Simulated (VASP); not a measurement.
# ZnO in VASP: single point with PBE+D3(BJ)

Aim: the single point of ZnO with PBE+D3(BJ).

Program: VASP 6.6.1. These are calculated values, not measurements. Logs are shortened: lines on timing, memory, paths and dates and some standing lists are left out, and cuts for length are marked.

## Step 1: The cell of the first run

The cell holds a slab with vacuum, 2 atoms: a = 3.272 Å, b = 3.272 Å, c = 28.000 Å, α = 90.00°, β = 90.00°, γ = 120.00°.

## Step 2: Single point, PBE+D3(BJ)

Contents of INCAR:

```
  ALGO = Normal
  DIPOL = 0.5 0.5 0.500
  EDIFF = 1E-6
  ENCUT = 520
  GGA = PE
  GGA_COMPAT = F
  IDIPOL = 3
  ISIF = 2
  ISMEAR = 0
  IVDW = 12
  LASPH = T
  LCHARG = F
  LDIPOL = T
  LREAL = F
  LWAVE = F
  NBANDS = 16
  NELM = 120
  NELMDL = -8
  PREC = Accurate
  SIGMA = 0.02
```

Contents of KPOINTS:

```
k-points
0
Gamma
  9 9 1
```

Contents of POSCAR:

```
ZnO
1.0
    3.2718507662      0.0000000000      0.0000000000
   -1.6359253831      2.8335058809      0.0000000000
    0.0000000000      0.0000000000     28.0000000000
Zn O
1 1
Direct
    0.3333333333      0.6666666667      0.5000000000
    0.6666666667      0.3333333333      0.5000000000
```

Potentials or basis: VASP PAW PBE potentials, release 64 (Zn, O).

Launch:

```console
cat potpaw_PBE.64/Zn/POTCAR potpaw_PBE.64/O/POTCAR > POTCAR
mpirun -np 1 vasp_std > vasp.out
```

OUTCAR:

```text
EDIFF = 1E-6
   ENCUT = 520
   GGA = PE
   ISIF = 2
   ISMEAR = 0
   IVDW = 12
   LASPH = T
   LREAL = F
   NELM = 120
   NELMDL = -8
   PREC = Accurate
 IVDW          = 12

 ion  position               nearest neighbor table
   1  0.333  0.667  0.500-   2 1.89   2 1.89   2 1.89
   2  0.667  0.333  0.500-   1 1.89   1 1.89   1 1.89

  LATTYP: Found a hexagonal cell.
 ALAT       =     3.2718507662
 C/A-ratio  =     8.5578475306

  Lattice vectors:

 A1 = (   3.2718507662,   0.0000000000,   0.0000000000)
 A2 = (  -1.6359253831,   2.8335058809,   0.0000000000)
 A3 = (   0.0000000000,   0.0000000000,  28.0000000000)

Analysis of symmetry for initial positions (statically):
=====================================================================
 Subroutine PRICEL returns:
 Original cell was already a primitive cell.

 Routine SETGRP: Setting up the symmetry group for a
 hexagonal supercell.

 Subroutine GETGRP returns: Found 12 space group operations
 (whereof 12 operations were pure point group operations)
 out of a pool of 24 trial point group operations.

The static configuration has the point symmetry D_3h.

Analysis of symmetry for dynamics (positions and initial velocities):
=====================================================================
 Subroutine PRICEL returns:
 Original cell was already a primitive cell.

 Routine SETGRP: Setting up the symmetry group for a
 hexagonal supercell.

 Subroutine GETGRP returns: Found 12 space group operations
 (whereof 12 operations were pure point group operations)
 out of a pool of 24 trial point group operations.

The dynamic configuration has the point symmetry D_3h.

 Subroutine INISYM returns: Found 12 space group operations
 (whereof 12 operations are pure point group operations),
 and found     1 'primitive' translations

----------------------------------------------------------------------------------------

                                     Primitive cell

  volume of cell :     259.5826

  direct lattice vectors                    reciprocal lattice vectors
     3.271850766  0.000000000  0.000000000     0.305637412  0.176459842  0.000000000
    -1.635925383  2.833505881  0.000000000     0.000000000  0.352919684  0.000000000
     0.000000000  0.000000000 28.000000000     0.000000000  0.000000000  0.035714286

  length of vectors
     3.271850766  3.271850766 28.000000000     0.352919684  0.352919684  0.035714286

  position of ions in fractional coordinates (direct lattice)
     0.333333333  0.666666667  0.500000000
     0.666666667  0.333333333  0.500000000

  ion indices of the primitive-cell ions
   primitive index   ion index
                 1           1
                 2           2

----------------------------------------------------------------------------------------

 KPOINTS: k-points

Automatic generation of k-mesh.
 Grid dimensions read from file:
 generate k-points for:    9    9    1

 Generating k-lattice:

  Cartesian coordinates                     Fractional coordinates (reciprocal lattice)
     0.033959712  0.019606649  0.000000000     0.111111111 -0.000000000  0.000000000
     0.000000000  0.039213298  0.000000000     0.000000000  0.111111111  0.000000000
     0.000000000  0.000000000  0.035714286     0.000000000  0.000000000  1.000000000

  Length of vectors
     0.039213298  0.039213298  0.035714286

  Shift w.r.t. Gamma in fractional coordinates (k-lattice)
     0.000000000  0.000000000  0.000000000

 Subroutine IBZKPT returns following result:
 ===========================================

 Found     12 irreducible k-points:

 Following reciprocal coordinates:
            Coordinates               Weight
  0.000000  0.000000  0.000000      1.000000
  0.111111  0.000000  0.000000      6.000000
  0.222222  0.000000  0.000000      6.000000
  0.333333  0.000000  0.000000      6.000000
  0.444444  0.000000  0.000000      6.000000
  0.111111  0.111111  0.000000      6.000000
  0.222222  0.111111  0.000000     12.000000
  0.333333  0.111111  0.000000     12.000000
  0.444444  0.111111  0.000000      6.000000
  0.222222  0.222222  0.000000      6.000000
  0.333333  0.222222  0.000000     12.000000
  0.333333  0.333333  0.000000      2.000000
   k-points           NKPTS =     12   k-points in BZ     NKDIM =     12   number of bands    NBANDS=     16
   number of dos      NEDOS =    301   number of ions     NIONS =      2
   total plane-waves  NPLWV = 120960
   dimension x,y,z NGX =    24 NGY =   24 NGZ =  210
   dimension x,y,z NGXF=    48 NGYF=   48 NGZF=  420
   ions per type =               1   1
   NGX,Y,Z   is equivalent  to a cutoff of  12.19, 12.19, 12.47 a.u.
   NGXF,Y,Z  is equivalent  to a cutoff of  24.39, 24.39, 24.94 a.u.
 SYSTEM =  unknown system
   PREC   = accura    normal or accurate (medium, high low for compatibility)
   ISTART =      0    job   : 0-new  1-cont  2-samecut
   ICHARG =      2    charge: 1-file 2-atom 10-const
   ISPIN  =      1    spin polarized calculation?
   LNONCOLLINEAR =      F non collinear calculations
   LSORBIT =      F    spin-orbit coupling
   LASPH  =      T    aspherical Exc in radial PAW
   ENCUT  =  520.0 eV  38.22 Ry    6.18 a.u.   6.08  6.08 52.06*2*pi/ulx,y,z
   NELM   =    120;   NELMIN=  2; NELMDL= -8     # of ELM steps
   EDIFF  = 0.1E-05   stopping-criterion for ELM
   LREAL  =      F    real-space projection
   EDIFFG = 0.1E-04   stopping-criterion for IOM
   NSW    =      0    number of steps for IOM
   IBRION =     -1    ionic relax: 0-MD 1-quasi-New 2-CG
   NFREE  =      0    steps in history (QN), initial steepest desc. (CG)
   ISIF   =      2    stress and relaxation
   ISYM   =      2    0-nonsym 1-usesym 2-fastsym
   POTIM  = 0.5000    time-step for ionic-motion
   TEBEG  =    0.0;   TEEND  =   0.0 temperature during run
   PSTRESS=    0.0 pullay stress
   NELECT =      18.0000    total number of electrons
   NUPDOWN=      -1.0000    fix difference up-down
   EMIN   =  10.00;   EMAX   =-10.00  energy-range for DOS
   EFERMI =   0.00;   METHOD = LEGACY
   ISMEAR =     0;   SIGMA  =   0.02  broadening in eV -4-tet -1-fermi 0-gaus
   EFERMI_NEDOS =   21; number of points for ismear=-14 and -15
   IALGO  =     38    algorithm
   IMIX   =      4    mixing-type and parameters
     AMIX     =   0.40;   BMIX     =  1.00
     AMIX_MAG =   1.60;   BMIX_MAG =  1.00
  volume/ion in A,a.u.               =     129.79       875.88
  Fermi-wavevector in a.u.,A,eV,Ry     =   0.672575  1.270982  6.154685  0.452357
  Thomas-Fermi vector in A             =   1.748735
   LORBIT       =      0    0 simple, 1 ext, 2 COOP (PROOUT), +10 PAW based schemes
   GGA     = PE    functional components
   LHFCALC =     F    Hartree Fock is set to
   AEXX    =    0.0000 exact exchange contribution
   IVDW    =    12    specifies the selected vdW correction
   LEPSILON=     F    determine dielectric tensor
   LRPA    =     F    only Hartree local field effects (RPA)
 non-spin polarized calculation
 Gauss-broadening in eV      SIGMA  =   0.02
  energy-cutoff  :      520.00
  volume of cell :      259.58
 maximum number of plane-waves:      7050
   NGX = 13   NGY = 13   NGZ =105

 dipolmoment           0.000000      0.000000      0.000000 electrons x Angstroem

 number of electron      18.0000025 magnetization

 dipolmoment           0.000000      0.000000     -0.000000 electrons x Angstroem

 Free energy of the ion-electron system (eV)
  ---------------------------------------------------
  ext. energy  EPLUGINS =         0.00000000
  ---------------------------------------------------
  free energy    TOTEN  =        -8.47821292 eV

  energy without entropy =       -8.47821292  energy(sigma->0) =       -8.47821292

 E-fermi :  -4.5052     XC(G=0):  -1.4635

 val. band max:       -4.5926949138   @ k =   0.0000   0.0000   0.0000
 cond. band min:      -2.9345410838   @ k =   0.0000   0.0000   0.0000
 fundamental gap:      1.6581538300
 Fermi energy:        -4.5051879029

 k-point     1 :       0.0000    0.0000    0.0000
  band No.  band energies     occupation
      1     -22.1289      2.00000
      2     -10.7675      2.00000
      3     -10.7675      2.00000
      4      -9.3950      2.00000
      5      -9.3559      2.00000
      6      -9.3559      2.00000
[... 8 lines left out ...]
     15       1.6070      0.00000
     16       1.6754      0.00000

 k-point     2 :       0.1111    0.0000    0.0000
  band No.  band energies     occupation
      1     -22.0736      2.00000
      2     -10.7920      2.00000
      3     -10.6840      2.00000
      4      -9.4480      2.00000
      5      -9.3782      2.00000
      6      -9.3608      2.00000
[... 8 lines left out ...]
     15       1.8504      0.00000
     16       1.8753      0.00000

 k-point     3 :       0.2222    0.0000    0.0000
  band No.  band energies     occupation
      1     -21.9307      2.00000
      2     -10.8131      2.00000
      3     -10.4512      2.00000
      4      -9.6334      2.00000
      5      -9.3731      2.00000
      6      -9.3360      2.00000
[... 8 lines left out ...]
     15       2.4763      0.00000
     16       2.5679      0.00000

 k-point     4 :       0.3333    0.0000    0.0000
  band No.  band energies     occupation
      1     -21.7634      2.00000
      2     -10.7389      2.00000
      3     -10.1337      2.00000
      4      -9.7946      2.00000
      5      -9.3872      2.00000
      6      -9.2790      2.00000
[... 8 lines left out ...]
     15       3.4780      0.00000
     16       3.6944      0.00000
[... 96 lines left out ...]
 k-point    10 :       0.2222    0.2222    0.0000
  band No.  band energies     occupation
      1     -21.6903      2.00000
      2     -10.6299      2.00000
      3      -9.9150      2.00000
      4      -9.8223      2.00000
      5      -9.4303      2.00000
      6      -9.2405      2.00000
[... 8 lines left out ...]
     15       4.0989      0.00000
     16       4.3603      0.00000

 k-point    11 :       0.3333    0.2222    0.0000
  band No.  band energies     occupation
      1     -21.6053      2.00000
      2     -10.4345      2.00000
      3      -9.8657      2.00000
      4      -9.6338      2.00000
      5      -9.4592      2.00000
      6      -9.0784      2.00000
[... 8 lines left out ...]
     15       5.2254      0.00000
     16       5.2939      0.00000

 k-point    12 :       0.3333    0.3333    0.0000
  band No.  band energies     occupation
      1     -21.5766      2.00000
      2     -10.3272      2.00000
      3      -9.8659      2.00000
      4      -9.5232      2.00000
      5      -9.4844      2.00000
      6      -8.6989      2.00000
[... 8 lines left out ...]
     15       6.2289      0.00000
     16       6.7191      0.00000

------------------------ aborting loop because EDIFF is reached ----------------------------------------

 vacuum level on the upper side and lower side of the slab       (xc-potential included)        -0.007        -0.007

 Edisp (eV)   -0.16305

 E8    (eV) :    -0.0655

  FORCE on cell =-STRESS in cart. coord.  units (eV):
  Direction    XX          YY          ZZ          XY          YZ          ZX
  --------------------------------------------------------------------------------------
  -------------------------------------------------------------------------------------
  Total       0.22895     0.22895    -0.02275     0.00000     0.00000     0.00000
  in kB       1.41313     1.41313    -0.14043     0.00000     0.00000     0.00000
  external pressure =        0.90 kB  Pullay stress =        0.00 kB

 VOLUME and BASIS-vectors are now :
 -----------------------------------------------------------------------------
  energy-cutoff  :      520.00
  volume of cell :      259.58
      direct lattice vectors                 reciprocal lattice vectors
     3.271850766  0.000000000  0.000000000     0.305637412  0.176459842  0.000000000
    -1.635925383  2.833505881  0.000000000     0.000000000  0.352919684  0.000000000
     0.000000000  0.000000000 28.000000000     0.000000000  0.000000000  0.035714286

 POSITION                                       TOTAL-FORCE (eV/Angst)
 -----------------------------------------------------------------------------------
     -0.00000      1.88900     14.00000        -0.000000      0.000000      0.000000
      1.63593      0.94450     14.00000         0.000000     -0.000000      0.000000
 -----------------------------------------------------------------------------------
    total drift:                                0.000005     -0.000003     -0.000000

  FREE ENERGIE OF THE ION-ELECTRON SYSTEM (eV)
  ---------------------------------------------------
  free  energy   TOTEN  =        -8.6412621621 eV

  energy  without entropy=       -8.6412621621  energy(sigma->0) =       -8.64126216

 vacuum level on the upper side and lower side of the slab         0.572         0.572
```

Wall time 65 s (1 thread of Intel Xeon (Emerald Rapids), shared host); peak memory 0.36 GiB.

What came out:

```
Free energy                : -8.6413 eV
Band gap on the k mesh     : 1.66 eV
Dispersion energy per atom : -0.082 eV
```

Levels at points of the mesh, in eV from the valence-band top:
```csv
k point,band 7,band 8,band 9,band 10,band 11,band 12
"(0.00, 0.00, 0.00)",-2.58,0.00,0.00,1.66,4.44,5.09
```
